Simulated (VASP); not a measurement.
Set up this calculation in VASP 6.6.1, as the native input.

```yaml
Task: single point
Functional: PBE
Potentials_or_basis: VASP PAW PBE potentials, release 64 (Ge_d, Cl)
Cutoff: 520 eV
k_mesh: 7 × 5 × 1
Occupations: gaussian, width 0.1 eV
Spin: no spin polarisation
Dipole_correction: yes
Further_INCAR_settings: ALGO = Normal; EDIFF = 1e-06; NBANDS = 54
```

The structure of Ge6Cl lies in POSCAR:

```
Ge6Cl
1.0
    4.0740542216      0.0000000000      0.0000000000
    0.0000000000      5.7615827340      0.0000000000
    0.0000000000      0.0000000000     19.5242196567
Ge Cl
6 1
Direct
    0.5000000000      0.0000000000      0.2048737450
    0.0000000000      0.2500000000      0.2048737450
    0.0000000000      0.5005156580      0.3087424243
    0.5000000000      0.7494843420      0.3087424243
    0.5000000000      0.0069199668      0.4109879830
    0.0000000000      0.2430800332      0.4109879830
    0.8333333333      0.5069199668      0.4908717575
```

These files were run (other wordings do the same):

INCAR

```
SYSTEM = Ge6Cl
ALGO     = Normal         ! electronic algorithm
DIPOL    = 0.5 0.5 0.334
EDIFF    = 1E-6           ! SCF threshold, eV
ENCUT    = 520            ! plane-wave cutoff, eV
GGA      = PE             ! functional
IDIPOL   = 3            
ISIF     = 2              ! what is computed and relaxed
ISMEAR   = 0              ! smearing method
LASPH    = .True.         ! aspherical terms in the spheres
LCHARG   = .False.        ! write CHGCAR
LDIPOL   = .True.       
LREAL    = .False.        ! projectors in reciprocal space
LWAVE    = .False.        ! write WAVECAR
NBANDS   = 54             ! bands
NELM     = 100            ! most SCF steps
PREC     = Accurate       ! precision mode
SIGMA    = 0.1            ! smearing width, eV
```

KPOINTS

```
k-points
0
Gamma
  7 5 1
  0 0 0
```

Potentials or basis: VASP PAW PBE potentials, release 64 (Ge_d, Cl).

Launch:

```console
$ cat potpaw_PBE.64/Ge_d/POTCAR potpaw_PBE.64/Cl/POTCAR > POTCAR
$ mpirun -np 1 vasp_std > vasp.out
```

Results of the run:

```yaml
Largest_force: 0.770 eV/Å
Band_gap_on_the_k_mesh: zero (an odd number of electrons rules out a gap without spin polarisation)
```

Caveat: an odd number of electrons without spin polarisation forces a metal; a magnetic or distorted state may lie lower.

Run time: 26 min on 1 thread of Intel Xeon 8259CL (shared host), peak memory 0.69 GiB.
